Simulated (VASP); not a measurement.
# ZrO2 (Fm-3m) in VASP: settings compared

The runs below take ZrO2 through single point, with HSE06, r2SCAN.

Program: VASP 6.6.1. These are calculated values, not measurements. Logs are shortened: lines on timing, memory, paths and dates and some standing lists are left out, and cuts for length are marked.

**1. The cell of the first run**

The structure is cubic, space group Fm-3m (No. 225). Conventional cell: a = 5.089 Å, b = 5.089 Å, c = 5.089 Å, α = 90.00°, β = 90.00°, γ = 90.00°. Zr (site symmetry m-3m) has 8 O at 2.20 Å within 2.9 Å. O (site symmetry -43m) has 4 Zr at 2.20 Å and 6 O at 2.54 Å within 2.9 Å.

**2. Single point, HSE06**

POSCAR reads:

```
ZrO2
1.0
    0.0000000000      2.5447135857      2.5447135857
    2.5447135857      0.0000000000      2.5447135857
    2.5447135857      2.5447135857      0.0000000000
Zr O
1 2
Direct
    0.0000000000      0.0000000000      0.0000000000
    0.2500000000      0.2500000000      0.2500000000
    0.7500000000      0.7500000000      0.7500000000
```

INCAR.step1 reads:

```
ALGO = Normal ; EDIFF = 1E-5
ENCUT = 520 ; GGA = PE
GGA_COMPAT = False ; ISIF = 2
ISMEAR = 0 ; LASPH = True
LREAL = False ; LWAVE = True
NBANDS = 19 ; NELM = 120
PREC = Accurate ; SIGMA = 0.01
```

INCAR.step2 reads:

```
ALGO = Normal ; EDIFF = 1E-6
ENCUT = 520 ; GGA = PE
GGA_COMPAT = False ; HFSCREEN = 0.2079
ISIF = 2 ; ISMEAR = 0
ISTART = 1 ; LASPH = True
LCHARG = True ; LELF = True
LHFCALC = True ; LREAL = False
LVHAR = True ; LWAVE = False
NBANDS = 19 ; NELM = 120
PREC = Accurate ; PRECFOCK = Normal
SIGMA = 0.01
```

KPOINTS reads:

```
k-points
0
Gamma
  6 6 6
```

Potentials or basis: VASP PAW PBE potentials, release 64 (Zr_sv, O).

Run with:

```sh
$ cat potpaw_PBE.64/Zr_sv/POTCAR potpaw_PBE.64/O/POTCAR > POTCAR
$ cp INCAR.step1 INCAR
$ mpirun -np 1 vasp_std > vasp.out
$ cp INCAR.step2 INCAR
$ mpirun -np 1 vasp_std > vasp.out
```

OUTCAR:

```text
EDIFF = 1E-6
   ENCUT = 520
   GGA = PE
   HFSCREEN = 0.2079
   ISIF = 2
   ISMEAR = 0
   ISTART = 1
   LASPH = True
   LHFCALC = True
   LREAL = False
   NELM = 120
   PREC = Accurate
   PRECFOCK = Normal

 ion  position               nearest neighbor table
   1  0.000  0.000  0.000-   3 2.20   3 2.20   3 2.20   2 2.20   2 2.20   2 2.20   3 2.20   2 2.20

   2  0.250  0.250  0.250-   1 2.20   1 2.20   1 2.20   1 2.20
   3  0.750  0.750  0.750-   1 2.20   1 2.20   1 2.20   1 2.20

  LATTYP: Found a face centered cubic cell.
 ALAT       =     5.0894271714

  Lattice vectors:

 A1 = (   0.0000000000,   2.5447135857,   2.5447135857)
 A2 = (   2.5447135857,   0.0000000000,   2.5447135857)
 A3 = (   2.5447135857,   2.5447135857,   0.0000000000)

Analysis of symmetry for initial positions (statically):
=====================================================================
 Subroutine PRICEL returns:
 Original cell was already a primitive cell.

 Routine SETGRP: Setting up the symmetry group for a
 face centered cubic supercell.

 Subroutine GETGRP returns: Found 48 space group operations
 (whereof 48 operations were pure point group operations)
 out of a pool of 48 trial point group operations.

The static configuration has the point symmetry O_h .

Analysis of symmetry for dynamics (positions and initial velocities):
=====================================================================
 Subroutine PRICEL returns:
 Original cell was already a primitive cell.

 Routine SETGRP: Setting up the symmetry group for a
 face centered cubic supercell.

 Subroutine GETGRP returns: Found 48 space group operations
 (whereof 48 operations were pure point group operations)
 out of a pool of 48 trial point group operations.

The dynamic configuration has the point symmetry O_h .

 Subroutine INISYM returns: Found 48 space group operations
 (whereof 48 operations are pure point group operations),
 and found     1 'primitive' translations

----------------------------------------------------------------------------------------

                                     Primitive cell

  volume of cell :      32.9569

  direct lattice vectors                    reciprocal lattice vectors
     0.000000000  2.544713586  2.544713586    -0.196485767  0.196485767  0.196485767
     2.544713586  0.000000000  2.544713586     0.196485767 -0.196485767  0.196485767
     2.544713586  2.544713586  0.000000000     0.196485767  0.196485767 -0.196485767

  length of vectors
     3.598768465  3.598768465  3.598768465     0.340323331  0.340323331  0.340323331

  position of ions in fractional coordinates (direct lattice)
     0.000000000  0.000000000  0.000000000
     0.250000000  0.250000000  0.250000000
     0.750000000  0.750000000  0.750000000

  ion indices of the primitive-cell ions
   primitive index   ion index
                 1           1
                 2           2
                 3           3

----------------------------------------------------------------------------------------

 KPOINTS: k-points

Automatic generation of k-mesh.
 Grid dimensions read from file:
 generate k-points for:    6    6    6

 Generating k-lattice:

  Cartesian coordinates                     Fractional coordinates (reciprocal lattice)
    -0.032747628  0.032747628  0.032747628     0.166666667  0.000000000  0.000000000
     0.032747628 -0.032747628  0.032747628     0.000000000  0.166666667  0.000000000
     0.032747628  0.032747628 -0.032747628     0.000000000  0.000000000  0.166666667

  Length of vectors
     0.056720555  0.056720555  0.056720555

  Shift w.r.t. Gamma in fractional coordinates (k-lattice)
     0.000000000  0.000000000  0.000000000

 Subroutine IBZKPT returns following result:
 ===========================================

 Found     16 irreducible k-points:

 Following reciprocal coordinates:
            Coordinates               Weight
  0.000000  0.000000  0.000000      1.000000
  0.166667  0.000000  0.000000      8.000000
  0.333333  0.000000  0.000000      8.000000
  0.500000  0.000000  0.000000      4.000000
  0.166667  0.166667  0.000000      6.000000
  0.333333  0.166667  0.000000     24.000000
[... 8 lines left out ...]
 -0.333333  0.333333  0.166667     24.000000
 -0.333333  0.500000  0.166667     12.000000
   k-points           NKPTS =     16   k-points in BZ     NKDIM =    216   number of bands    NBANDS=     19
   number of dos      NEDOS =    301   number of ions     NIONS =      3
   total plane-waves  NPLWV =  21952
   dimension x,y,z NGX =    28 NGY =   28 NGZ =   28
   dimension x,y,z NGXF=    56 NGYF=   56 NGZF=   56
   ions per type =               1   2
   NGX,Y,Z   is equivalent  to a cutoff of  12.93, 12.93, 12.93 a.u.
   NGXF,Y,Z  is equivalent  to a cutoff of  25.87, 25.87, 25.87 a.u.
 SYSTEM =  unknown system
   PREC   = accura    normal or accurate (medium, high low for compatibility)
   ISTART =      1    job   : 0-new  1-cont  2-samecut
   ICHARG =      0    charge: 1-file 2-atom 10-const
   ISPIN  =      1    spin polarized calculation?
   LNONCOLLINEAR =      F non collinear calculations
   LSORBIT =      F    spin-orbit coupling
   LASPH  =      T    aspherical Exc in radial PAW
   ENCUT  =  520.0 eV  38.22 Ry    6.18 a.u.   6.69  6.69  6.69*2*pi/ulx,y,z
   NELM   =    120;   NELMIN=  2; NELMDL=  0     # of ELM steps
   EDIFF  = 0.1E-05   stopping-criterion for ELM
   LREAL  =      F    real-space projection
   EDIFFG = 0.1E-04   stopping-criterion for IOM
   NSW    =      0    number of steps for IOM
   IBRION =     -1    ionic relax: 0-MD 1-quasi-New 2-CG
   NFREE  =      0    steps in history (QN), initial steepest desc. (CG)
   ISIF   =      2    stress and relaxation
   ISYM   =      3    0-nonsym 1-usesym 2-fastsym
   POTIM  = 0.5000    time-step for ionic-motion
   TEBEG  =    0.0;   TEEND  =   0.0 temperature during run
   PSTRESS=    0.0 pullay stress
   NELECT =      24.0000    total number of electrons
   NUPDOWN=      -1.0000    fix difference up-down
   EMIN   =  10.00;   EMAX   =-10.00  energy-range for DOS
   EFERMI =   0.00;   METHOD = LEGACY
   ISMEAR =     0;   SIGMA  =   0.01  broadening in eV -4-tet -1-fermi 0-gaus
   EFERMI_NEDOS =   21; number of points for ismear=-14 and -15
   IALGO  =     38    algorithm
   IMIX   =      1    mixing-type and parameters
     AMIX     =   0.40;   BMIX     =  1.00
     AMIX_MAG =   1.60;   BMIX_MAG =  1.00
  volume/ion in A,a.u.               =      10.99        74.13
  Fermi-wavevector in a.u.,A,eV,Ry     =   1.472865  2.783312 29.515553  2.169332
  Thomas-Fermi vector in A             =   2.587828
   LORBIT       =      0    0 simple, 1 ext, 2 COOP (PROOUT), +10 PAW based schemes
   GGA     = PE    functional components
   LHFCALC =     T    Hartree Fock is set to
   PRECFOCK=normal    Normal, Fast or Accurate (Low or Medium for compatibility)
   ENCUT4O =  -1.0   cutoff for four orbital integrals eV
   NKREDX  =     1    reduce k-point grid by
   NKREDY  =     1    reduce k-point grid by
   NKREDZ  =     1    reduce k-point grid by
   AEXX    =    0.2500 exact exchange contribution
   HFSCREEN=    0.2079 screening length (either q_TF or 0.3 A-1)
   HFSCREENC=   0.2079 screening length for correlation (either q_TF or 0.3 A-1)
   ENCUTFOCK=  -1.0 apply spherical cutoff to Coloumb kernel
   IVDW    =     0    specifies the selected vdW correction
   LEPSILON=     F    determine dielectric tensor
   LRPA    =     F    only Hartree local field effects (RPA)
 non-spin polarized calculation
 Gauss-broadening in eV      SIGMA  =   0.01
  energy-cutoff  :      520.00
  volume of cell :       32.96
 maximum number of plane-waves:       911
  NGX = 24; NGY = 24; NGZ = 24

 number of electron      23.9999991 magnetization

 Free energy of the ion-electron system (eV)
  ---------------------------------------------------
  ext. energy  EPLUGINS =         0.00000000
  ---------------------------------------------------
  free energy    TOTEN  =       -34.57129157 eV

  energy without entropy =      -34.57129157  energy(sigma->0) =      -34.57129157

 E-fermi :   6.4269     XC(G=0):  -9.6563

 val. band max:        6.2325695289   @ k =   0.5000   0.5000   0.0000
 cond. band min:      11.2006238572   @ k =   0.0000   0.0000   0.0000
 fundamental gap:      4.9680543284
 Fermi energy:         6.4268723574

 k-point     1 :       0.0000    0.0000    0.0000
  band No.  band energies     occupation
      1     -44.7221      2.00000
      2     -21.1162      2.00000
      3     -21.1162      2.00000
      4     -21.1162      2.00000
      5     -13.6722      2.00000
      6     -10.9593      2.00000
[... 11 lines left out ...]
     18      17.5520      0.00000
     19      22.3027      0.00000

 k-point     2 :       0.1667    0.0000    0.0000
  band No.  band energies     occupation
      1     -44.7091      2.00000
      2     -21.3441      2.00000
      3     -21.1375      2.00000
      4     -21.1375      2.00000
      5     -13.2636      2.00000
      6     -11.2260      2.00000
[... 11 lines left out ...]
     18      17.1278      0.00000
     19      21.8422      0.00000

 k-point     3 :       0.3333    0.0000    0.0000
  band No.  band energies     occupation
      1     -44.6829      2.00000
      2     -21.7492      2.00000
      3     -21.1797      2.00000
      4     -21.1797      2.00000
      5     -12.6912      2.00000
      6     -11.4387      2.00000
[... 11 lines left out ...]
     18      17.4329      0.00000
     19      21.3665      0.00000

 k-point     4 :       0.5000    0.0000    0.0000
  band No.  band energies     occupation
      1     -44.6698      2.00000
      2     -21.9325      2.00000
      3     -21.2006      2.00000
      4     -21.2006      2.00000
      5     -12.6554      2.00000
      6     -11.2559      2.00000
[... 11 lines left out ...]
     18      16.8614      0.00000
     19      22.2575      0.00000

 k-point     5 :       0.1667    0.1667    0.0000
  band No.  band energies     occupation
      1     -44.7047      2.00000
      2     -21.3694      2.00000
      3     -21.1691      2.00000
      4     -21.1691      2.00000
      5     -13.1041      2.00000
      6     -11.3334      2.00000
[... 11 lines left out ...]
     18      16.9622      0.00000
     19      22.0813      0.00000

 k-point     6 :       0.3333    0.1667    0.0000
  band No.  band energies     occupation
      1     -44.6829      2.00000
      2     -21.6625      2.00000
      3     -21.2420      2.00000
      4     -21.2163      2.00000
      5     -12.4844      2.00000
      6     -11.6422      2.00000
[... 11 lines left out ...]
     18      17.6110      0.00000
     19      22.0501      0.00000

 k-point     7 :       0.5000    0.1667    0.0000
  band No.  band energies     occupation
      1     -44.6654      2.00000
      2     -21.8571      2.00000
      3     -21.3439      2.00000
      4     -21.2319      2.00000
      5     -12.3605      2.00000
      6     -11.4549      2.00000
[... 11 lines left out ...]
     18      18.1274      0.00000
     19      22.4688      0.00000

 k-point     8 :      -0.3333    0.1667    0.0000
  band No.  band energies     occupation
      1     -44.6698      2.00000
      2     -21.7918      2.00000
      3     -21.3662      2.00000
      4     -21.2007      2.00000
      5     -12.3506      2.00000
      6     -11.5436      2.00000
[... 80 lines left out ...]
 k-point    12 :      -0.3333    0.3333    0.0000
  band No.  band energies     occupation
      1     -44.6567      2.00000
      2     -21.7086      2.00000
      3     -21.6384      2.00000
      4     -21.2579      2.00000
      5     -11.9921      2.00000
      6     -11.6345      2.00000
[... 11 lines left out ...]
     18      19.5746      0.00000
     19      23.4538      0.00000

 k-point    13 :       0.5000    0.5000    0.0000
  band No.  band energies     occupation
      1     -44.6524      2.00000
      2     -21.9991      2.00000
      3     -21.3244      2.00000
      4     -21.3244      2.00000
      5     -12.2477      2.00000
      6     -11.3248      2.00000
[... 11 lines left out ...]
     18      21.4637      0.00000
     19      21.6884      0.00000

 k-point    14 :       0.5000    0.3333    0.1667
  band No.  band energies     occupation
      1     -44.6655      2.00000
      2     -21.7682      2.00000
      3     -21.4243      2.00000
      4     -21.2511      2.00000
      5     -11.9633      2.00000
      6     -11.8485      2.00000
[... 11 lines left out ...]
     18      18.8202      0.00000
     19      22.8734      0.00000

 k-point    15 :      -0.3333    0.3333    0.1667
  band No.  band energies     occupation
      1     -44.6567      2.00000
      2     -21.7580      2.00000
      3     -21.5659      2.00000
      4     -21.2812      2.00000
      5     -11.9856      2.00000
      6     -11.6409      2.00000
[... 11 lines left out ...]
     18      19.4076      0.00000
     19      23.2733      0.00000

 k-point    16 :      -0.3333    0.5000    0.1667
  band No.  band energies     occupation
      1     -44.6524      2.00000
      2     -21.8428      2.00000
      3     -21.5065      2.00000
      4     -21.3274      2.00000
      5     -12.0006      2.00000
      6     -11.5399      2.00000
[... 11 lines left out ...]
     18      20.5638      0.00000
     19      22.9609      0.00000

------------------------ aborting loop because EDIFF is reached ----------------------------------------

  FORCE on cell =-STRESS in cart. coord.  units (eV):
  Direction    XX          YY          ZZ          XY          YZ          ZX
  --------------------------------------------------------------------------------------
  -------------------------------------------------------------------------------------
  Total       -0.5202525     -0.5202525     -0.5202525      0.0000000     -0.0000000      0.0000000
  in kB      -25.2917006    -25.2917006    -25.2917006      0.0000000     -0.0000000      0.0000000
  external PRESSURE =     -25.2917006 kB  Pullay stress =       0.0000000 kB

 VOLUME and BASIS-vectors are now :
 -----------------------------------------------------------------------------
  energy-cutoff  :      520.00
  volume of cell :       32.96
      direct lattice vectors                 reciprocal lattice vectors
     0.000000000  2.544713586  2.544713586    -0.196485767  0.196485767  0.196485767
     2.544713586  0.000000000  2.544713586     0.196485767 -0.196485767  0.196485767
     2.544713586  2.544713586  0.000000000     0.196485767  0.196485767 -0.196485767

 POSITION                                       TOTAL-FORCE (eV/Angst)
 -----------------------------------------------------------------------------------
      0.00000      0.00000      0.00000        -0.000000     -0.000000      0.000000
      1.27236      1.27236      1.27236        -0.000000     -0.000000     -0.000000
      3.81707      3.81707      3.81707         0.000000      0.000000      0.000000
 -----------------------------------------------------------------------------------
    total drift:                               -0.000000     -0.000000     -0.000000

  FREE ENERGIE OF THE ION-ELECTRON SYSTEM (eV)
  ---------------------------------------------------
  free  energy   TOTEN  =       -34.5712915731 eV

  energy  without entropy=      -34.5712915731  energy(sigma->0) =      -34.57129157
```

Wall time 37 min (1 thread of Intel Xeon 6975P-C (Granite Rapids), shared host); peak memory 0.29 GiB.

What came out:

| Property | Result |
| --- | --- |
| Free energy | -34.5713 eV |
| Pressure | -2.5 GPa |
| Band gap on the k mesh | 4.97 eV (least direct gap 5.37 eV) |

Levels at points of the mesh, in eV from the valence-band top:
| k point | band 9 | band 10 | band 11 | band 12 | band 13 | band 14 | band 15 | band 16 |
| --- | --- | --- | --- | --- | --- | --- | --- | --- |
| (0.00, 0.00, 0.00) | -5.66 | -0.59 | -0.59 | -0.59 | 4.97 | 4.97 | 8.11 | 11.32 |
| (0.50, 0.00, 0.00) | -2.75 | -2.72 | -1.81 | -1.81 | 5.65 | 5.65 | 7.78 | 10.34 |
| (0.50, 0.50, 0.00) | -3.46 | -1.61 | -1.61 | 0.00 | 5.37 | 6.52 | 7.50 | 9.01 |

Caveat: the PAW data sets were made with another functional, which shifts forces and pressure a little.

(Part 1 of 2 ends here.)
